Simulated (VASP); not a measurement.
Here is a VASP 6.6.1 calculation.

INCAR

```
ALGO = Normal
EDIFF = 1E-7
ENCUT = 520
GGA = PE
ISIF = 2
ISMEAR = -1
LASPH = T
LCHARG = T
LELF = T
LREAL = F
LVHAR = T
LWAVE = F
NBANDS = 18
NELM = 80
PREC = Accurate
SIGMA = 0.05
```

File KPOINTS:

```
k-points
0
Gamma
  15 15 15
```

The input POSCAR:

```
La
1.0
   -2.5577196960      2.5577196960      1.4614678724
    2.5577196960     -2.5577196960      1.4614678724
    2.5577196960      2.5577196960     -1.4614678724
La
2
Direct
   -0.3750000000     -0.1250000000     -0.2500000000
    0.3750000000      0.1250000000      0.2500000000
```

Potentials or basis: VASP PAW PBE potentials, release 64 (La).

Command:

```sh
$ cat potpaw_PBE.64/La/POTCAR > POTCAR
$ mpirun -np 1 vasp_std > vasp.out
```

(1) Estimate the pressure.

(2) Estimate the band gap on the k mesh.

Results:

(1) 64.8 GPa.

(2) zero (bands 11 and 12 overlap by 2.81 eV).

Caveat: the cell stands under pressure; spin-orbit coupling is left out, which moves the levels of the heavy elements.

Time and hardware: the PBE single point behind this (2 atoms in its input) needed 2.6 min on one MPI rank of Intel Xeon 6975P-C (Granite Rapids). The host was shared with other jobs.
